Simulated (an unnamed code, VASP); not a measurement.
**HgTe: VASP beside the unnamed code**

```
Hg Te
1.0
     4.65544    0.00000    0.00000
    -2.32772    4.03173    0.00000
     0.00000    0.00000   10.42319
Hg Te
3 3
Cartesian
  0.7359 1.2746 0.0000
  -1.5918 2.7571 6.9488
  3.1837 0.0000 3.4744
  1.1303 1.9577 5.2116
  -1.1974 2.0740 1.7372
  2.3949 0.0000 8.6860
```

Alike in both runs: task single point; functional r2SCAN; k mesh 6 × 6 × 4; occupations gaussian, width 0.02 eV; no spin polarisation.

|  | VASP | unnamed code |
| --- | --- | --- |
| version | VASP 6.6.1 | unnamed code |
| potentials or method | VASP PAW PBE potentials, release 64 (Hg, Te), cutoff 520 eV | scalar-relativistic, plane waves, PAW |
| valence electrons in the cell | 54 | 108 |

VASP gave:

```
gap on the k mesh at the Fermi level (eV)                     : 0.85
least direct gap on the mesh (eV)                             : 1.03
pressure (GPa)                                                : 0.0
traceless stress, the component that is largest in VASP (GPa) : -0.09
rms of the force components (eV/Å)                            : 0.002
```

**Question.** Which values does the unnamed code return?

**Answer.** gap on the k mesh at the Fermi level (eV): 0.87; least direct gap on the mesh (eV): 1.05; pressure (GPa): -0.2; traceless stress, the component that is largest in VASP (GPa): -0.11; rms of the force components (eV/Å): 0.014.

VASP's potentials were made for PBE, not for r2SCAN. Atom by atom the forces differ by 0.014 eV/Å (rms over components). VASP's potentials hold 54 valence electrons a cell and the unnamed code's 108, so a difference there can come from the potentials and not from the codes.

Spin-orbit coupling is off throughout.

Cost of the runs:

|  | VASP | unnamed code |
| --- | --- | --- |
| wall time | not given | 51 s |
| run on | 1 core | 1 thread |
| processor | Intel Xeon Platinum 8259CL (Skylake/Cascade Lake) | virtual AMD Turin (Zen 5) |
| launch command | `mpirun -np 1 vasp_std > vasp.out` | `dft run input.yaml --threads 1 --pin off --max-ram 2560MiB --backend cpu --events-out ev --progress --plain --runs-dir out` |

Each run was timed once on a shared host, so it is rough. A run may also have computed things that aren't shown. The unnamed code was a development build.
